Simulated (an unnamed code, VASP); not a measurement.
**Ti: VASP beside the unnamed code**

POSCAR

```
Ti
1.0
    2.9654869832      0.0000000000      0.0000000000
   -1.4827434916      2.5681870621      0.0000000000
    0.0000000000      0.0000000000      9.5642808275
Ti
4
Direct
    0.0000000000      0.0000000000      0.0000000000
    0.0000000000      0.0000000000      0.5000000000
    0.3333333333      0.6666666667      0.7500000000
    0.6666666667      0.3333333333      0.2500000000
```

Contents of INCAR.step1:

```
SYSTEM = Ti
  ALGO = Normal
  EDIFF = 1E-4
  ENCUT = 600
  GGA = PE
  ISMEAR = 0
  LASPH = .True.
  LCHARG = .False.
  LREAL = .False.
  LWAVE = .True.
  NELM = 100
  PREC = Accurate
  SIGMA = 0.1
```

INCAR.step2

```
SYSTEM = Ti
  ALGO = Normal
  EDIFF = 1E-7
  EDIFFG = -0.04
  ENCUT = 600
  IBRION = 2
  ISIF = 3
  ISMEAR = 0
  ISTART = 1
  LASPH = .True.
  LCHARG = .False.
  LMIXTAU = .True.
  LREAL = .False.
  LWAVE = .False.
  METAGGA = R2SCAN
  NELM = 100
  NSW = 90
  PREC = Accurate
  SIGMA = 0.1
```

The input KPOINTS:

```
k-points
0
Gamma
  6 6 2
  0 0 0
```

Input for the unnamed code:

```yaml
crystal:
  lattice:
    - [2.9654869832, 0.0, 0.0]
    - [-1.4827434916, 2.5681870621, 0.0]
    - [0.0, 0.0, 9.5642808275]
  atoms:
    - { symbol: Ti, position: [0.0, 0.0, 0.0] }
    - { symbol: Ti, position: [0.0, 0.0, 0.5] }
    - { symbol: Ti, position: [0.3333333333, 0.6666666667, 0.75] }
    - { symbol: Ti, position: [0.6666666667, 0.3333333333, 0.25] }
basis:
  ecutwfc: 500
kpoints:
  mp_grid: { grid: [6, 6, 2] }
hamiltonian:
  xc: r2scan
scf:
  occupations: { method: gaussian, width: 0.1 }
  lower_state_search: "off"
output:
  forces: true
  stress: true
  eigenvalues: true
relax:
  adjacent_minimum: "off"
  f_tol: 0.04
  max_steps: 70
  cell: { stress_tol: 0.4 }
```

Alike in both runs: task relaxation of cell and atoms; functional r2SCAN; k mesh 6 × 6 × 2; occupations gaussian, width 0.1 eV; no spin polarisation.

|  | VASP | unnamed code |
| --- | --- | --- |
| version | VASP 6.6.1 | unnamed code |
| potentials or method | VASP PAW PBE potentials, release 64 (Ti_sv) | scalar-relativistic, plane waves, PAW |
| plane-wave cutoff (eV) | 600 | 500 |
| valence electrons in the cell | 48 | 48 |

|  | VASP | unnamed code | unnamed code less VASP |
| --- | --- | --- | --- |
| gap on the k mesh at the Fermi level, each at its own relaxed structure (eV) | none | none | - |
| relaxed volume (Å³/atom) | 17.45 | 17.39 | -0.068 |
| relaxed length of the cell vector where the two differ most in proportion (Å) | 9.434 | 9.415 | -0.0192 |

VASP's potentials were made for PBE, not for r2SCAN. A gap of «none» marks a metal or a gap that the smearing closes.

The k mesh is coarse, so the values compare programs but aren't converged.
